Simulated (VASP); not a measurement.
CaF4: relaxation of cell and atoms with PBE+D3(BJ)

Crystal: CaF4.

```xyz
5
Lattice="-2.6799 2.6799 2.6799 2.6799 -2.6799 2.6799 2.6799 2.6799 -2.6799" Properties=species:S:1:pos:R:3 pbc="T T T"
Ca    0.0000    0.0000    0.0000
F     1.3400    1.3400    1.3400
F    -1.3399    1.3399    1.3399
F     1.3399    1.3399   -1.3399
F     1.3399   -1.3399    1.3399
```

* Program: VASP 6.6.1
* Task: relaxation of cell and atoms
* Functional: PBE
* Dispersion: D3(BJ)
* Potentials or basis: VASP PAW PBE potentials, release 64 (Ca_sv, F)
* Cutoff: 600 eV
* k mesh: 10 × 10 × 10
* Occupations: gaussian, width 0.2 eV
* Spin: collinear spin
* Starting moments: [0.0, 0.55, 0.55, 0.55, 0.55] μB
* Dipole correction: no
* Further INCAR settings: ALGO = Normal; EDIFF = 1e-07; IBRION = 2; EDIFFG = -0.001; NSW = 80; ISIF = 3

| Quantity | Value |
| --- | --- |
| Relaxed volume | 15.43 Å³/atom |
| Relaxed cell | a = 4.645 Å, b = 4.645 Å, c = 4.645 Å, α = 109.47°, β = 109.47°, γ = 109.47° |
| Space group after relaxing (to 0.1 Å) | Im-3m (No. 229) |
| Energy gained by relaxing | 0.0 meV/atom |
| Ionic steps | 3 |
| Pressure after relaxing | 0.0 GPa |
| Band gap on the k mesh | zero (filled and empty bands overlap) |
| Net moment | 2.00 μB per cell |
| Site moments | Ca -0.01; F +0.46 μB |
| Valence electrons inside the program's atomic spheres | Ca 8.11; F 5.95 |
| Dispersion energy per atom | -0.084 eV |

Final structure:
```yaml
crystal:
  lattice:
    - [-2.68160, 2.68160, 2.68160]
    - [2.68160, -2.68160, 2.68160]
    - [2.68160, 2.68160, -2.68160]
  atoms:
    - { symbol: Ca, position: [0.00000, 0.00000, 0.00000] }
    - { symbol: F, position: [0.50001, 0.50001, 0.50001] }
    - { symbol: F, position: [0.49999, 0.00000, 0.00000] }
    - { symbol: F, position: [0.00000, 0.00000, 0.49999] }
    - { symbol: F, position: [0.00000, 0.49999, 0.00000] }
```

Levels at points of the mesh, in eV from the Fermi level:
Spin up:
| k point | band 18 | band 19 | band 20 | band 21 | band 22 | band 23 |
| --- | --- | --- | --- | --- | --- | --- |
| (0.00, 0.00, 0.00) | -0.81 | -0.61 | -0.61 | 8.46 | 8.96 | 8.96 |
| (0.50, 0.00, 0.00) | -1.42 | -0.85 | -0.80 | 9.53 | 9.81 | 10.39 |
| (0.50, 0.50, 0.50) | -0.77 | -0.77 | -0.77 | 9.88 | 9.88 | 11.75 |
Spin down:
```csv
k point,band 14,band 15,band 16,band 17,band 18,band 19,band 20,band 21,band 22,band 23
"(0.00, 0.00, 0.00)",-1.44,-0.34,-0.03,-0.03,-0.03,0.52,0.52,8.66,8.97,8.97
"(0.50, 0.00, 0.00)",-0.93,-0.92,-0.77,-0.54,-0.37,0.18,0.20,9.61,9.86,10.43
"(0.50, 0.50, 0.50)",-1.85,-0.12,-0.12,-0.12,0.35,0.35,0.35,10.03,10.03,11.81
```

Wall time 14 min on 1 thread of Oxide Virtual Turin-like Processor, with other jobs on the host, peak memory 0.36 GiB.
